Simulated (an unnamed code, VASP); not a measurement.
One calculation of TaRu2, two programs

File INCAR:

```
SYSTEM = TaRu2
  PREC = Accurate
  ENCUT = 600
  EDIFF = 1E-7
  ISMEAR = 0
  SIGMA = 0.1
  LREAL = .FALSE.
  LASPH = .TRUE.
  NELM = 100
  ALGO = Fast
  ISIF = 3
  LWAVE = .FALSE.
  LCHARG = .FALSE.
  GGA = PE
  IBRION = 2
  NSW = 100
  EDIFFG = -0.01
```

The input KPOINTS:

```
regular mesh
0
G
  12 12 18
  0 0 0
```

Contents of POSCAR:

```
TaRu2
1.0
    4.6324413468      0.0000000000      0.0000000000
   -2.3162206734      4.0118118879      0.0000000000
    0.0000000000      0.0000000000      2.6843357792
Ta Ru
1 2
Direct
    0.0000000000      0.0000000000      0.5000000000
    0.3333333333      0.6666666667      0.5000000000
    0.6666666667      0.3333333333      0.5000000000
```

Input for the unnamed code:

```yaml
crystal:
  lattice:
    - [4.6324413468, 0.0, 0.0]
    - [-2.3162206734, 4.0118118879, 0.0]
    - [0.0, 0.0, 2.6843357792]
  atoms:
    - { symbol: Ta, position: [0.0, 0.0, 0.5] }
    - { symbol: Ru, position: [0.3333333333, 0.6666666667, 0.5] }
    - { symbol: Ru, position: [0.6666666667, 0.3333333333, 0.5] }
basis:
  ecutwfc: 420
kpoints:
  mp_grid: { grid: [12, 12, 18] }
hamiltonian:
  xc: pbe
scf:
  occupations: { method: gaussian, width: 0.1 }
output:
  forces: true
  stress: true
  eigenvalues: true
relax:
  adjacent_minimum: "off"
  f_tol: 0.01
  max_steps: 80
  cell: { stress_tol: 0.05 }
```

Alike in both runs: task relaxation of cell and atoms; functional PBE; k mesh 12 × 12 × 18; occupations gaussian, width 0.1 eV; no spin polarisation.

```csv
,VASP,unnamed code
version,VASP 6.6.1,unnamed code
potentials or method,"VASP PAW PBE potentials, release 64 (Ta_pv, Ru_pv)","scalar-relativistic, plane waves, PAW"
plane-wave cutoff (eV),600,420
valence electrons in the cell,39,45
```

```tsv
	VASP	unnamed code	unnamed code less VASP
gap on the k mesh at the Fermi level, each at its own relaxed structure (eV)	none	none	-
relaxed volume (Å³/atom)	16.59	16.58	-0.008
relaxed length of the cell vector where the two differ most in proportion (Å)	4.643	4.642	-0.0010
```

A gap of «none» marks a metal or a gap that the smearing closes. VASP's potentials hold 39 valence electrons a cell and the unnamed code's 45, so a difference there can come from the potentials and not from the codes.

Spin-orbit coupling is off throughout. Noted on VASP's run: too few bands were computed for a metal, which touches its energy and stress.

Time and hardware:

- unnamed code: 158 s of wall time on 1 thread of an Intel Xeon at 2.5 GHz (Skylake/Cascade Lake), started by `dft run input.yaml --threads 1 --pin off --max-ram 2560MiB --backend cpu --events-out ev --progress --plain --runs-dir out`.

Each time is that of a single run on a shared host, so it is rough. The unnamed code's time covers its whole relaxation, of 6 steps. The unnamed code was a development build.
